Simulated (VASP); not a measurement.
# Ga (Im-3m) in VASP: single point with PBEsol

Aim: the single point of Ga with PBEsol.

All numbers are computed with VASP 6.6.1; they aren't measurements. Logs are shortened: lines on timing, memory, paths and dates and some standing lists are left out, and cuts for length are marked.

## Step 1: The cell of the first run

It takes space group Im-3m (No. 229, cubic). The conventional cell has a = 3.655 Å, b = 3.655 Å, c = 3.655 Å, α = 90.00°, β = 90.00°, γ = 90.00°. Ga (site symmetry m-3m) has 14 Ga at 3.17 to 3.66 Å within 4.2 Å.

This isn't the form of Ga at room conditions, which is orthorhombic.

## Step 2: Single point, PBEsol (Tl replaced by Ga, lengths x 0.905, strained)

Input file INCAR:

```
  PREC = Accurate
  ENCUT = 500
  EDIFF = 1E-6
  ISMEAR = 0
  SIGMA = 0.1
  LREAL = False
  LASPH = True
  NELM = 120
  ALGO = Normal
  ISIF = 2
  LWAVE = False
  LCHARG = True
  GGA = PS
  LELF = True
  LVHAR = True
  NBANDS = 12
  GGA_COMPAT = False
```

Input file KPOINTS:

```
Automatic mesh
0
Gamma
  8 8 8
```

Input file POSCAR:

```
Ga
1.0
   -1.8275222327      1.8275222327      1.8275222327
    1.8275222327     -1.8275222327      1.8275222327
    1.8275222327      1.8275222327     -1.8275222327
Ga
1
Direct
    0.0000000000      0.0000000000      0.0000000000
```

Potentials or basis: VASP PAW PBE potentials, release 64 (Ga_d).

The run is started by

```bash
cat potpaw_PBE.64/Ga_d/POTCAR > POTCAR
mpirun -np 1 vasp_std > vasp.out
```

OUTCAR:

```text
PREC = Accurate
   ENCUT = 500
   EDIFF = 1E-6
   ISMEAR = 0
   LREAL = False
   LASPH = True
   NELM = 120
   ISIF = 2
   GGA = PS

 ion  position               nearest neighbor table
   1  0.000  0.000  0.000-

  LATTYP: Found a body centered cubic cell.
 ALAT       =     3.6550444654

  Lattice vectors:

 A1 = (  -1.8275222327,   1.8275222327,   1.8275222327)
 A2 = (   1.8275222327,  -1.8275222327,   1.8275222327)
 A3 = (   1.8275222327,   1.8275222327,  -1.8275222327)

Analysis of symmetry for initial positions (statically):
=====================================================================
 Subroutine PRICEL returns:
 Original cell was already a primitive cell.

 Routine SETGRP: Setting up the symmetry group for a
 body centered cubic supercell.

 Subroutine GETGRP returns: Found 48 space group operations
 (whereof 48 operations were pure point group operations)
 out of a pool of 48 trial point group operations.

The static configuration has the point symmetry O_h .

Analysis of symmetry for dynamics (positions and initial velocities):
=====================================================================
 Subroutine PRICEL returns:
 Original cell was already a primitive cell.

 Routine SETGRP: Setting up the symmetry group for a
 body centered cubic supercell.

 Subroutine GETGRP returns: Found 48 space group operations
 (whereof 48 operations were pure point group operations)
 out of a pool of 48 trial point group operations.

The dynamic configuration has the point symmetry O_h .

 Subroutine INISYM returns: Found 48 space group operations
 (whereof 48 operations are pure point group operations),
 and found     1 'primitive' translations

----------------------------------------------------------------------------------------

                                     Primitive cell

  volume of cell :      24.4145

  direct lattice vectors                    reciprocal lattice vectors
    -1.827522233  1.827522233  1.827522233     0.000000000  0.273594483  0.273594483
     1.827522233 -1.827522233  1.827522233     0.273594483  0.000000000  0.273594483
     1.827522233  1.827522233 -1.827522233     0.273594483  0.273594483  0.000000000

  length of vectors
     3.165361359  3.165361359  3.165361359     0.386921028  0.386921028  0.386921028

  position of ions in fractional coordinates (direct lattice)
     0.000000000  0.000000000  0.000000000

  ion indices of the primitive-cell ions
   primitive index   ion index
                 1           1

----------------------------------------------------------------------------------------

 KPOINTS: Automatic mesh

Automatic generation of k-mesh.
 Grid dimensions read from file:
 generate k-points for:    8    8    8

 Generating k-lattice:

  Cartesian coordinates                     Fractional coordinates (reciprocal lattice)
     0.000000000  0.034199310  0.034199310     0.125000000  0.000000000  0.000000000
     0.034199310  0.000000000  0.034199310     0.000000000  0.125000000  0.000000000
     0.034199310  0.034199310  0.000000000     0.000000000  0.000000000  0.125000000

  Length of vectors
     0.048365129  0.048365129  0.048365129

  Shift w.r.t. Gamma in fractional coordinates (k-lattice)
     0.000000000  0.000000000  0.000000000

 Subroutine IBZKPT returns following result:
 ===========================================

 Found     29 irreducible k-points:

 Following reciprocal coordinates:
            Coordinates               Weight
  0.000000  0.000000  0.000000      1.000000
  0.125000  0.000000  0.000000     12.000000
  0.250000  0.000000  0.000000     12.000000
  0.375000  0.000000  0.000000     12.000000
  0.500000  0.000000  0.000000      6.000000
  0.125000  0.125000  0.000000     24.000000
[... 16 lines left out ...]
 -0.250000  0.250000  0.250000      6.000000
 -0.375000  0.375000  0.250000     24.000000
 [... further k-points ...]
   k-points           NKPTS =     29   k-points in BZ     NKDIM =     29   number of bands    NBANDS=     12
   number of dos      NEDOS =    301   number of ions     NIONS =      1
   total plane-waves  NPLWV =  13824
   dimension x,y,z NGX =    24 NGY =   24 NGZ =   24
   dimension x,y,z NGXF=    48 NGYF=   48 NGZF=   48
   ions per type =               1
   NGX,Y,Z   is equivalent  to a cutoff of  12.60, 12.60, 12.60 a.u.
   NGXF,Y,Z  is equivalent  to a cutoff of  25.21, 25.21, 25.21 a.u.
 SYSTEM =  unknown system
   PREC   = accura    normal or accurate (medium, high low for compatibility)
   ISTART =      0    job   : 0-new  1-cont  2-samecut
   ICHARG =      2    charge: 1-file 2-atom 10-const
   ISPIN  =      1    spin polarized calculation?
   LNONCOLLINEAR =      F non collinear calculations
   LSORBIT =      F    spin-orbit coupling
   LASPH  =      T    aspherical Exc in radial PAW
   ENCUT  =  500.0 eV  36.75 Ry    6.06 a.u.   5.77  5.77  5.77*2*pi/ulx,y,z
   NELM   =    120;   NELMIN=  2; NELMDL= -5     # of ELM steps
   EDIFF  = 0.1E-05   stopping-criterion for ELM
   LREAL  =      F    real-space projection
   EDIFFG = 0.1E-04   stopping-criterion for IOM
   NSW    =      0    number of steps for IOM
   IBRION =     -1    ionic relax: 0-MD 1-quasi-New 2-CG
   NFREE  =      0    steps in history (QN), initial steepest desc. (CG)
   ISIF   =      2    stress and relaxation
   ISYM   =      2    0-nonsym 1-usesym 2-fastsym
   POTIM  = 0.5000    time-step for ionic-motion
   TEBEG  =    0.0;   TEEND  =   0.0 temperature during run
   PSTRESS=    0.0 pullay stress
   NELECT =      13.0000    total number of electrons
   NUPDOWN=      -1.0000    fix difference up-down
   EMIN   =  10.00;   EMAX   =-10.00  energy-range for DOS
   EFERMI =   0.00;   METHOD = LEGACY
   ISMEAR =     0;   SIGMA  =   0.10  broadening in eV -4-tet -1-fermi 0-gaus
   EFERMI_NEDOS =   21; number of points for ismear=-14 and -15
   IALGO  =     38    algorithm
   IMIX   =      4    mixing-type and parameters
     AMIX     =   0.40;   BMIX     =  1.00
     AMIX_MAG =   1.60;   BMIX_MAG =  1.00
  volume/ion in A,a.u.               =      24.41       164.76
  Fermi-wavevector in a.u.,A,eV,Ry     =   1.326905  2.507488 23.955476  1.760678
  Thomas-Fermi vector in A             =   2.456257
   LORBIT       =      0    0 simple, 1 ext, 2 COOP (PROOUT), +10 PAW based schemes
   GGA     = PS    functional components
   LHFCALC =     F    Hartree Fock is set to
   AEXX    =    0.0000 exact exchange contribution
   IVDW    =     0    specifies the selected vdW correction
   LEPSILON=     F    determine dielectric tensor
   LRPA    =     F    only Hartree local field effects (RPA)
 non-spin polarized calculation
 Gauss-broadening in eV      SIGMA  =   0.10
  energy-cutoff  :      500.00
  volume of cell :       24.41
 maximum number of plane-waves:       632
   NGX = 11   NGY = 11   NGZ = 11

 number of electron      13.0000015 magnetization

 Free energy of the ion-electron system (eV)
  ---------------------------------------------------
  ext. energy  EPLUGINS =         0.00000000
  ---------------------------------------------------
  free energy    TOTEN  =        -3.05667106 eV

  energy without entropy =       -3.04892122  energy(sigma->0) =       -3.05279614

 E-fermi :   3.3985     XC(G=0):  -9.9256

 val. band max:        3.3732078105   @ k =  -0.3750   0.5000   0.2500
 cond. band min:       3.4299530142   @ k =   0.2500   0.2500   0.0000
 fundamental gap:      0.0567452037
 Fermi energy:         3.3984758892

 k-point     1 :       0.0000    0.0000    0.0000
  band No.  band energies     occupation
      1     -11.4197      2.00000
      2     -11.4197      2.00000
      3     -11.4197      2.00000
      4     -11.3202      2.00000
      5     -11.3202      2.00000
      6      -5.9989      2.00000
      7      13.0721      0.00000
      8      13.0721      0.00000
      9      13.0721      0.00000
     10      18.1112      0.00000
     11      18.1112      0.00000
     12      18.1112      0.00000

 k-point     2 :       0.1250    0.0000    0.0000
  band No.  band energies     occupation
      1     -11.4256      2.00000
      2     -11.4145      2.00000
      3     -11.3967      2.00000
      4     -11.3260      2.00000
      5     -11.3204      2.00000
      6      -5.6498      2.00000
      7      10.6679      0.00000
      8      12.0053      0.00000
      9      12.7033      0.00000
     10      16.0404      0.00000
     11      16.3300      0.00000
     12      18.2637      0.00000

 k-point     3 :       0.2500    0.0000    0.0000
  band No.  band energies     occupation
      1     -11.4399      2.00000
      2     -11.4112      2.00000
      3     -11.3405      2.00000
      4     -11.3338      2.00000
      5     -11.3209      2.00000
      6      -4.6010      2.00000
      7       6.6996      0.00000
      8      10.4383      0.00000
      9      11.8633      0.00000
     10      14.3201      0.00000
     11      14.7385      0.00000
     12      18.6250      0.00000
[... 286 lines left out ...]
 k-point    23 :      -0.2500    0.2500    0.2500
  band No.  band energies     occupation
      1     -11.3862      2.00000
      2     -11.3634      2.00000
      3     -11.3634      2.00000
      4     -11.3484      2.00000
      5     -11.3459      2.00000
      6      -3.2150      2.00000
      7       7.3294      0.00000
      8       7.7066      0.00000
      9       7.7066      0.00000
     10      11.3983      0.00000
     11      19.7056      0.00000
     12      19.7168      0.00000

 k-point    24 :      -0.3750    0.3750    0.2500
  band No.  band energies     occupation
      1     -11.4105      2.00000
      2     -11.3783      2.00000
      3     -11.3652      2.00000
      4     -11.3340      2.00000
      5     -11.2922      2.00000
      6      -1.5278      2.00000
      7       4.2715      0.00000
      8       6.6421      0.00000
      9       7.7204      0.00000
     10      11.3942      0.00000
     11      16.4587      0.00000
     12      19.1350      0.00000

 [... further k-points ...]
[... 5 lines left out ...]
  --------------------------------------------------------------------------------------
  -------------------------------------------------------------------------------------
  Total       -1.2400156     -1.2400156     -1.2400156      0.0000000      0.0000000      0.0000000
  in kB      -81.3747648    -81.3747648    -81.3747648      0.0000000      0.0000000      0.0000000
  external PRESSURE =     -81.3747648 kB  Pullay stress =       0.0000000 kB

 VOLUME and BASIS-vectors are now :
 -----------------------------------------------------------------------------
  energy-cutoff  :      500.00
  volume of cell :       24.41
      direct lattice vectors                 reciprocal lattice vectors
    -1.827522233  1.827522233  1.827522233     0.000000000  0.273594483  0.273594483
     1.827522233 -1.827522233  1.827522233     0.273594483  0.000000000  0.273594483
     1.827522233  1.827522233 -1.827522233     0.273594483  0.273594483  0.000000000

 POSITION                                       TOTAL-FORCE (eV/Angst)
 -----------------------------------------------------------------------------------
      0.00000      0.00000      0.00000        -0.000000      0.000000     -0.000000
 -----------------------------------------------------------------------------------
    total drift:                               -0.000000      0.000000     -0.000000

  FREE ENERGIE OF THE ION-ELECTRON SYSTEM (eV)
  ---------------------------------------------------
  free  energy   TOTEN  =        -3.0566710635 eV

  energy  without entropy=       -3.0489212249  energy(sigma->0) =       -3.05279614
```

Run time: 7.2 s. Hardware: 1 thread of Intel Xeon 8481C, shared host; peak memory 0.14 GiB.

What came out:

| Property | Result |
| --- | --- |
| Free energy | -3.0567 eV |
| Pressure | -8.1 GPa |
| Band gap on the k mesh | zero (an odd number of electrons rules out a gap without spin polarisation) |

Levels at points of the mesh, in eV from the Fermi level:
| k point | band 4 | band 5 | band 6 | band 7 | band 8 | band 9 |
| --- | --- | --- | --- | --- | --- | --- |
| (0.00, 0.00, 0.00) | -14.72 | -14.72 | -9.40 | 9.67 | 9.67 | 9.67 |
| (0.50, 0.00, 0.00) | -14.72 | -14.66 | -4.53 | -2.78 | 5.59 | 7.47 |
| (0.50, 0.50, 0.50) | -14.67 | -14.67 | -0.51 | 1.43 | 1.43 | 1.43 |

Caveat: the cell differs from its parent crystal (Tl replaced by Ga, lengths x 0.905, strained); the cell stands under tension; the PAW data sets were made with another functional, which shifts forces and pressure a little.

The gap in the log of VASP goes by the Fermi energy; the results here count the filled bands.